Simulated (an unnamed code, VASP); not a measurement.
CaO: VASP beside the unnamed code

The input POSCAR:

```
CaO
1.0
    0.0000000000      2.4255986946      2.4255986946
    2.4255986946      0.0000000000      2.4255986946
    2.4255986946      2.4255986946      0.0000000000
Ca O
1 1
Direct
    0.0000000000      0.0000000000      0.0000000000
    0.5000000000      0.5000000000      0.5000000000
```

INCAR.step1

```
SYSTEM = CaO
PREC     = Accurate       ! precision mode
ENCUT    = 520            ! plane-wave cutoff, eV
ISMEAR   = 0              ! smearing method
SIGMA    = 0.01           ! smearing width, eV
LREAL    = .FALSE.        ! projectors in reciprocal space
LASPH    = .TRUE.         ! aspherical terms in the spheres
NELM     = 100            ! most SCF steps
NBANDS   = 15             ! bands
GGA      = PE             ! functional
ALGO     = Normal         ! electronic algorithm
EDIFF    = 1E-4           ! SCF threshold, eV
LWAVE    = .TRUE.         ! write WAVECAR
LCHARG   = .FALSE.        ! write CHGCAR
```

The input INCAR.step2:

```
SYSTEM = CaO
PREC     = Accurate       ! precision mode
ENCUT    = 520            ! plane-wave cutoff, eV
EDIFF    = 1E-7           ! SCF threshold, eV
ISMEAR   = 0              ! smearing method
SIGMA    = 0.01           ! smearing width, eV
LREAL    = .FALSE.        ! projectors in reciprocal space
LASPH    = .TRUE.         ! aspherical terms in the spheres
NELM     = 100            ! most SCF steps
ALGO     = Normal         ! electronic algorithm
ISIF     = 2              ! what is computed and relaxed
LWAVE    = .FALSE.        ! write WAVECAR
LCHARG   = .FALSE.        ! write CHGCAR
METAGGA  = R2SCAN         ! meta-GGA
LMIXTAU  = .TRUE.       
NBANDS   = 15             ! bands
ISTART   = 1
```

Contents of KPOINTS:

```
regular mesh
0
G
  10 10 10
  0 0 0
```

Input for the unnamed code:

```yaml
crystal:
  lattice:
    - [0.0, 2.4255986946, 2.4255986946]
    - [2.4255986946, 0.0, 2.4255986946]
    - [2.4255986946, 2.4255986946, 0.0]
  atoms:
    - { symbol: Ca, position: [0.0, 0.0, 0.0] }
    - { symbol: O, position: [0.5, 0.5, 0.5] }
kpoints:
  mp_grid: { grid: [10, 10, 10] }
  band_path:
    path:
      - [0.0, 0.0, 0.0]
      - [0.5, 0.0, 0.5]
      - [0.625, 0.25, 0.625]
      - [0.375, 0.375, 0.75]
      - [0.5, 0.5, 0.5]
      - [0.5, 0.25, 0.75]
      - [0.0, 0.5, 0.5]
    npoints: 1
hamiltonian:
  xc: r2scan
scf:
  occupations: { method: fixed }
  n_extra_bands: 4
output:
  forces: true
  stress: true
  eigenvalues: true
```

Change from the starting cell: hydrostatic strain +1.2%.

Alike in both runs: task single point; functional r2SCAN; k mesh 10 × 10 × 10; no spin polarisation.

|  | VASP | unnamed code |
| --- | --- | --- |
| version | VASP 6.6.1 | unnamed code |
| potentials or method | VASP PAW PBE potentials, release 64 (Ca_sv, O) | plane waves, PAW |
| plane-wave cutoff (eV) | 520 | 500 |
| occupations | gaussian, width 0.01 eV | fixed |
| valence electrons in the cell | 16 | 16 |

VASP gave:

```
gap on the k mesh at the Fermi level (eV) : 4.19
pressure (GPa)                            : -2.9
```

Task: Which values does the unnamed code return?

Result: gap on the k mesh at the Fermi level (eV): 4.20; pressure (GPa): -3.8.

VASP's potentials were made for PBE, not for r2SCAN.

Run times:

- unnamed code: 0.93 s of wall time on 4 threads of an Arm Neoverse V2, started by `dft run input.yaml --threads 4 --pin off --max-ram 5529MiB --backend cpu --events-out ev --progress --plain --runs-dir out`.

Each run was timed once on a host shared with other jobs, which can slow it. A run may also have computed things that aren't shown. The unnamed code was a development build.
